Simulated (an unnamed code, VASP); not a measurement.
**YN in VASP and in the unnamed code**

```xyz
2
Lattice="0.0368 2.4527 2.4527 2.4527 0.0368 2.4527 2.4895 2.4895 0.0000" Properties=species:S:1:pos:R:3 pbc="T T T"
Y     0.0000    0.0000    0.0000
N     2.4895    2.4895    2.4527
```

Change from the starting cell: xy shear strain of +3 %.

Alike in both runs: task single point; functional PBE; k mesh 15 × 15 × 15; occupations fermi-dirac, width 0.03 eV; no spin polarisation.

|  | VASP | unnamed code |
| --- | --- | --- |
| version | VASP 6.6.1 | unnamed code |
| potentials or method | VASP PAW PBE potentials, release 64 (Y_sv, N), cutoff 600 eV | all-electron LAPW, scalar-relativistic |

The unnamed code gave:

```
pressure (GPa)                                                : 0.1
traceless stress, the component that is largest in VASP (GPa) : -3.72
```

Task: Estimate VASP's values.

Result: Pressure (GPa): -0.2; traceless stress, the component that is largest in VASP (GPa): -3.73.

The unnamed code ran all-electron here, and VASP with PAW potentials.
